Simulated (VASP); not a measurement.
The system is Sr.

```xyz
1
Lattice="3.9327 0.0000 0.0000 0.0000 3.9327 0.0000 0.0000 0.0000 3.9327" Properties=species:S:1:pos:R:3 pbc="T T T"
Sr    0.0000    0.0000    0.0000
```

This isn't the form of Sr at room conditions, which is fcc.

```yaml
Program: VASP 6.6.1
Task: relaxation of cell and atoms
Functional: r2SCAN
Potentials_or_basis: VASP PAW PBE potentials, release 64 (Sr_sv)
Cutoff: 550 eV
k_mesh: 8 × 8 × 8
Occupations: fermi-dirac, width 0.1 eV
Spin: no spin polarisation
```

At the start: pressure -0.5 GPa; volume 60.82 Å³/atom.

Task: How do energy, volume and symmetry change on relaxing?

Result: Over 4 steps the energy falls by 7.8 meV/atom and the volume is 56.12 Å³/atom (-7.7 %); space group Pm-3m (No. 221, to 0.1 Å) before and after.

The path:
| step | energy change (eV) | largest force (eV/Å) | pressure (GPa) | volume (Å³) |
| --- | --- | --- | --- | --- |
| 1 | 0.0000 | 0.0000 | -0.50 | 60.82 |
| 2 | -0.0044 | 0.0000 | -0.34 | 59.16 |
| 3 | -0.0077 | 0.0000 | -0.05 | 56.55 |
| 4 | -0.0078 | 0.0000 | 0.00 | 56.12 |

Final structure:
```
Sr
1.0
     3.82864    0.00000    0.00000
     0.00000    3.82864    0.00000
     0.00000    0.00000    3.82864
Sr
1
Direct
  0.00000 0.00000 0.00000
```

Caveat: the PAW data sets were made with another functional, which shifts forces and pressure a little.

The r2SCAN cell relaxation behind this took 5.9 min on one MPI rank of Intel Xeon (Emerald Rapids). Command: `mpirun -np 1 vasp_std > vasp.out`. The host was shared with other jobs.
